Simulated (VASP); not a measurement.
# Ca3AsP (P4/mmm) in VASP: single point with PBE

Aim: the single point of Ca3AsP with PBE.

Everything below comes from runs of VASP 6.6.1. Logs are shortened: lines on timing, memory, paths and dates and some standing lists are left out, and cuts for length are marked.

### Step 1. The cell of the first run

It takes space group P4/mmm (No. 123, tetragonal). Conventional cell: a = 5.370 Å, b = 5.370 Å, c = 5.263 Å, α = 90.00°, β = 90.00°, γ = 90.00°. Within 3.5 Å of Ca (site symmetry mmm) lie 2 P at 2.68 Å. Ca (site symmetry 4/mmm) has 2 P at 2.63 Å within 3.5 Å. P (site symmetry 4/mmm) has 6 Ca at 2.63 to 2.68 Å within 3.5 Å. Within 4.9 Å of As (site symmetry 4/mmm) lie 12 Ca at 3.76 to 3.80 Å and 8 P at 4.62 Å.

### Step 2. Single point, PBE

File INCAR:

```
PREC = Accurate
ENCUT = 500
EDIFF = 1E-6
ISMEAR = 0
SIGMA = 0.02
LREAL = False
LASPH = True
NELM = 120
ALGO = Normal
ISIF = 2
LWAVE = False
LCHARG = False
GGA = PE
NBANDS = 28
GGA_COMPAT = False
```

File KPOINTS:

```
Automatic mesh
0
Gamma
  4 4 4
```

File POSCAR:

```
Ca3AsP
1.0
    5.3699399514      0.0000000000      0.0000000000
    0.0000000000      5.3699399514      0.0000000000
    0.0000000000      0.0000000000      5.2625411524
Ca P As
3 1 1
Direct
    0.0000000000      0.5000000000      0.5000000000
    0.5000000000      0.0000000000      0.5000000000
    0.5000000000      0.5000000000      0.0000000000
    0.5000000000      0.5000000000      0.5000000000
    0.0000000000      0.0000000000      0.0000000000
```

Potentials or basis: VASP PAW PBE potentials, release 64 (Ca_sv, P, As).

Started as:

```
> cat potpaw_PBE.64/Ca_sv/POTCAR potpaw_PBE.64/P/POTCAR potpaw_PBE.64/As/POTCAR > POTCAR
> mpirun -np 1 vasp_std > vasp.out
```

OUTCAR:

```text
PREC = Accurate
   ENCUT = 500
   EDIFF = 1E-6
   ISMEAR = 0
   LREAL = False
   LASPH = True
   NELM = 120
   ISIF = 2
   GGA = PE

 ion  position               nearest neighbor table
   1  0.000  0.500  0.500-   4 2.68   4 2.68
   2  0.500  0.000  0.500-   4 2.68   4 2.68
   3  0.500  0.500  0.000-   4 2.63   4 2.63
   4  0.500  0.500  0.500-   3 2.63   3 2.63   1 2.68   2 2.68   2 2.68   1 2.68
   5  0.000  0.000  0.000-

  LATTYP: Found a simple tetragonal cell.
 ALAT       =     5.3699399514
 C/A-ratio  =     0.9800000000

  Lattice vectors:

 A1 = (   5.3699399514,   0.0000000000,   0.0000000000)
 A2 = (   0.0000000000,   5.3699399514,   0.0000000000)
 A3 = (   0.0000000000,   0.0000000000,   5.2625411524)

Analysis of symmetry for initial positions (statically):
=====================================================================
 Subroutine PRICEL returns:
 Original cell was already a primitive cell.

 Routine SETGRP: Setting up the symmetry group for a
 simple tetragonal supercell.

 Subroutine GETGRP returns: Found 16 space group operations
 (whereof 16 operations were pure point group operations)
 out of a pool of 16 trial point group operations.

The static configuration has the point symmetry D_4h.

Analysis of symmetry for dynamics (positions and initial velocities):
=====================================================================
 Subroutine PRICEL returns:
 Original cell was already a primitive cell.

 Routine SETGRP: Setting up the symmetry group for a
 simple tetragonal supercell.

 Subroutine GETGRP returns: Found 16 space group operations
 (whereof 16 operations were pure point group operations)
 out of a pool of 16 trial point group operations.

The dynamic configuration has the point symmetry D_4h.

 Subroutine INISYM returns: Found 16 space group operations
 (whereof 16 operations are pure point group operations),
 and found     1 'primitive' translations

----------------------------------------------------------------------------------------

                                     Primitive cell

  volume of cell :     151.7520

  direct lattice vectors                    reciprocal lattice vectors
     5.369939951  0.000000000  0.000000000     0.186221822  0.000000000  0.000000000
     0.000000000  5.369939951  0.000000000     0.000000000  0.186221822  0.000000000
     0.000000000  0.000000000  5.262541152     0.000000000  0.000000000  0.190022267

  length of vectors
     5.369939951  5.369939951  5.262541152     0.186221822  0.186221822  0.190022267

  position of ions in fractional coordinates (direct lattice)
     0.000000000  0.500000000  0.500000000
     0.500000000  0.000000000  0.500000000
     0.500000000  0.500000000  0.000000000
     0.500000000  0.500000000  0.500000000
     0.000000000  0.000000000  0.000000000

  ion indices of the primitive-cell ions
   primitive index   ion index
                 1           1
                 2           2
                 3           3
                 4           4
                 5           5

----------------------------------------------------------------------------------------

 KPOINTS: Automatic mesh

Automatic generation of k-mesh.
 Grid dimensions read from file:
 generate k-points for:    4    4    4

 Generating k-lattice:

  Cartesian coordinates                     Fractional coordinates (reciprocal lattice)
     0.046555455  0.000000000  0.000000000     0.250000000  0.000000000  0.000000000
     0.000000000  0.046555455  0.000000000     0.000000000  0.250000000  0.000000000
     0.000000000  0.000000000  0.047505567     0.000000000  0.000000000  0.250000000

  Length of vectors
     0.046555455  0.046555455  0.047505567

  Shift w.r.t. Gamma in fractional coordinates (k-lattice)
     0.000000000  0.000000000  0.000000000

 Subroutine IBZKPT returns following result:
 ===========================================

 Found     18 irreducible k-points:

 Following reciprocal coordinates:
            Coordinates               Weight
  0.000000  0.000000  0.000000      1.000000
  0.250000  0.000000  0.000000      4.000000
  0.500000  0.000000  0.000000      2.000000
  0.250000  0.250000  0.000000      4.000000
  0.500000  0.250000  0.000000      4.000000
  0.500000  0.500000  0.000000      1.000000
[... 10 lines left out ...]
  0.500000  0.250000  0.500000      4.000000
  0.500000  0.500000  0.500000      1.000000
   k-points           NKPTS =     18   k-points in BZ     NKDIM =     18   number of bands    NBANDS=     28
   number of dos      NEDOS =    301   number of ions     NIONS =      5
   total plane-waves  NPLWV =  64000
   dimension x,y,z NGX =    40 NGY =   40 NGZ =   40
   dimension x,y,z NGXF=    80 NGYF=   80 NGZF=   80
   ions per type =               3   1   1
   NGX,Y,Z   is equivalent  to a cutoff of  12.38, 12.38, 12.64 a.u.
   NGXF,Y,Z  is equivalent  to a cutoff of  24.77, 24.77, 25.27 a.u.
 SYSTEM =  unknown system
   PREC   = accura    normal or accurate (medium, high low for compatibility)
   ISTART =      0    job   : 0-new  1-cont  2-samecut
   ICHARG =      2    charge: 1-file 2-atom 10-const
   ISPIN  =      1    spin polarized calculation?
   LNONCOLLINEAR =      F non collinear calculations
   LSORBIT =      F    spin-orbit coupling
   LASPH  =      T    aspherical Exc in radial PAW
   ENCUT  =  500.0 eV  36.75 Ry    6.06 a.u.   9.79  9.79  9.59*2*pi/ulx,y,z
   NELM   =    120;   NELMIN=  2; NELMDL= -5     # of ELM steps
   EDIFF  = 0.1E-05   stopping-criterion for ELM
   LREAL  =      F    real-space projection
   EDIFFG = 0.1E-04   stopping-criterion for IOM
   NSW    =      0    number of steps for IOM
   IBRION =     -1    ionic relax: 0-MD 1-quasi-New 2-CG
   NFREE  =      0    steps in history (QN), initial steepest desc. (CG)
   ISIF   =      2    stress and relaxation
   ISYM   =      2    0-nonsym 1-usesym 2-fastsym
   POTIM  = 0.5000    time-step for ionic-motion
   TEBEG  =    0.0;   TEEND  =   0.0 temperature during run
   PSTRESS=    0.0 pullay stress
   NELECT =      40.0000    total number of electrons
   NUPDOWN=      -1.0000    fix difference up-down
   EMIN   =  10.00;   EMAX   =-10.00  energy-range for DOS
   EFERMI =   0.00;   METHOD = LEGACY
   ISMEAR =     0;   SIGMA  =   0.02  broadening in eV -4-tet -1-fermi 0-gaus
   EFERMI_NEDOS =   21; number of points for ismear=-14 and -15
   IALGO  =     38    algorithm
   IMIX   =      4    mixing-type and parameters
     AMIX     =   0.40;   BMIX     =  1.00
     AMIX_MAG =   1.60;   BMIX_MAG =  1.00
  volume/ion in A,a.u.               =      30.35       204.81
  Fermi-wavevector in a.u.,A,eV,Ry     =   1.049663  1.983576 14.990806  1.101793
  Thomas-Fermi vector in A             =   2.184635
   LORBIT       =      0    0 simple, 1 ext, 2 COOP (PROOUT), +10 PAW based schemes
   GGA     = PE    functional components
   LHFCALC =     F    Hartree Fock is set to
   AEXX    =    0.0000 exact exchange contribution
   IVDW    =     0    specifies the selected vdW correction
   LEPSILON=     F    determine dielectric tensor
   LRPA    =     F    only Hartree local field effects (RPA)
 non-spin polarized calculation
 Gauss-broadening in eV      SIGMA  =   0.02
  energy-cutoff  :      500.00
  volume of cell :      151.75
 maximum number of plane-waves:      3872
 NGX is ok and might be reduce to    40

 number of electron      39.9999989 magnetization

 Free energy of the ion-electron system (eV)
  ---------------------------------------------------
  ext. energy  EPLUGINS =         0.00000000
  ---------------------------------------------------
  free energy    TOTEN  =       -20.13965467 eV

  energy without entropy =      -20.13965466  energy(sigma->0) =      -20.13965467

 E-fermi :   2.7429     XC(G=0):  -8.4476

 val. band max:        2.6739395947   @ k =   0.0000   0.0000   0.0000
 cond. band min:       2.8118741761   @ k =   0.0000   0.0000   0.0000
 fundamental gap:      0.1379345814
 Fermi energy:         2.7429049228

 k-point     1 :       0.0000    0.0000    0.0000
  band No.  band energies     occupation
      1     -38.5299      2.00000
      2     -38.5132      2.00000
      3     -38.4288      2.00000
      4     -19.6268      2.00000
      5     -19.6178      2.00000
      6     -19.6178      2.00000
[... 20 lines left out ...]
     27       6.1614      0.00000
     28       6.2270      0.00000

 k-point     2 :       0.2500    0.0000    0.0000
  band No.  band energies     occupation
      1     -38.5273      2.00000
      2     -38.5154      2.00000
      3     -38.4292      2.00000
      4     -19.6167      2.00000
      5     -19.6038      2.00000
      6     -19.6029      2.00000
[... 20 lines left out ...]
     27       6.0405      0.00000
     28       6.2272      0.00000

 k-point     3 :       0.5000    0.0000    0.0000
  band No.  band energies     occupation
      1     -38.5216      2.00000
      2     -38.5206      2.00000
      3     -38.4295      2.00000
      4     -19.6021      2.00000
      5     -19.5840      2.00000
      6     -19.5805      2.00000
[... 20 lines left out ...]
     27       5.7712      0.00000
     28       6.1444      0.00000

 k-point     4 :       0.2500    0.2500    0.0000
  band No.  band energies     occupation
      1     -38.5253      2.00000
      2     -38.5169      2.00000
      3     -38.4296      2.00000
      4     -19.6220      2.00000
      5     -19.6072      2.00000
      6     -19.5784      2.00000
[... 20 lines left out ...]
     27       6.1374      0.00000
     28       6.3405      0.00000

 k-point     5 :       0.5000    0.2500    0.0000
  band No.  band energies     occupation
      1     -38.5211      2.00000
      2     -38.5206      2.00000
      3     -38.4299      2.00000
      4     -19.6167      2.00000
      5     -19.5935      2.00000
      6     -19.5920      2.00000
[... 20 lines left out ...]
     27       5.9446      0.00000
     28       6.3000      0.00000

 k-point     6 :       0.5000    0.5000    0.0000
  band No.  band energies     occupation
      1     -38.5206      2.00000
      2     -38.5206      2.00000
      3     -38.4303      2.00000
      4     -19.6327      2.00000
      5     -19.6115      2.00000
      6     -19.5838      2.00000
[... 277 lines left out ...]
      5     -19.5934      2.00000
      6     -19.5865      2.00000
[... 20 lines left out ...]
     27       6.1970      0.00000
     28       6.2368      0.00000

 k-point    16 :       0.2500    0.2500    0.5000
  band No.  band energies     occupation
      1     -38.5244      2.00000
      2     -38.5169      2.00000
      3     -38.4301      2.00000
      4     -19.6345      2.00000
      5     -19.6098      2.00000
      6     -19.5998      2.00000
[... 20 lines left out ...]
     27       5.9216      0.00000
     28       6.1206      0.00000

 k-point    17 :       0.5000    0.2500    0.5000
  band No.  band energies     occupation
      1     -38.5206      2.00000
      2     -38.5206      2.00000
      3     -38.4301      2.00000
      4     -19.6533      2.00000
      5     -19.6186      2.00000
      6     -19.6158      2.00000
[... 20 lines left out ...]
     27       5.8517      0.00000
     28       6.4207      0.00000

 k-point    18 :       0.5000    0.5000    0.5000
  band No.  band energies     occupation
      1     -38.5205      2.00000
      2     -38.5205      2.00000
      3     -38.4301      2.00000
      4     -19.6908      2.00000
      5     -19.6321      2.00000
      6     -19.6184      2.00000
[... 20 lines left out ...]
     27       5.6472      0.00000
     28       6.6820      0.00000

------------------------ aborting loop because EDIFF is reached ----------------------------------------

  FORCE on cell =-STRESS in cart. coord.  units (eV):
  Direction    XX          YY          ZZ          XY          YZ          ZX
  --------------------------------------------------------------------------------------
  -------------------------------------------------------------------------------------
  Total       -0.6357123     -0.6357123      1.3560942      0.0000000      0.0000000      0.0000000
  in kB       -6.7117662     -6.7117662     14.3174630      0.0000000      0.0000000      0.0000000
  external PRESSURE =       0.2979768 kB  Pullay stress =       0.0000000 kB

 VOLUME and BASIS-vectors are now :
 -----------------------------------------------------------------------------
  energy-cutoff  :      500.00
  volume of cell :      151.75
      direct lattice vectors                 reciprocal lattice vectors
     5.369939951  0.000000000  0.000000000     0.186221822  0.000000000  0.000000000
     0.000000000  5.369939951  0.000000000     0.000000000  0.186221822  0.000000000
     0.000000000  0.000000000  5.262541152     0.000000000  0.000000000  0.190022267

 POSITION                                       TOTAL-FORCE (eV/Angst)
 -----------------------------------------------------------------------------------
      0.00000      2.68497      2.63127         0.000000      0.000000      0.000000
      2.68497      0.00000      2.63127         0.000000      0.000000      0.000000
      2.68497      2.68497      0.00000         0.000000      0.000000      0.000000
      2.68497      2.68497      2.63127         0.000000      0.000000      0.000000
      0.00000      0.00000      0.00000         0.000000      0.000000      0.000000
 -----------------------------------------------------------------------------------
    total drift:                               -0.000000     -0.000000     -0.000000

  FREE ENERGIE OF THE ION-ELECTRON SYSTEM (eV)
  ---------------------------------------------------
  free  energy   TOTEN  =       -20.1396546674 eV

  energy  without entropy=      -20.1396546650  energy(sigma->0) =      -20.13965467
```

Wall time 95 s (1 thread of Intel Xeon (Emerald Rapids), shared host); peak memory 0.27 GiB.

What came out:

| Item | Value |
| --- | --- |
| Free energy | -20.1397 eV |
| Pressure | 0.0 GPa |
| Band gap on the k mesh | 0.14 eV |

Stress tensor (GPa, compression positive):
```
-0.67  0.00  0.00
 0.00 -0.67  0.00
 0.00  0.00  1.43
```

Caveat: semilocal functionals underestimate gaps, and a narrow one can read as zero.
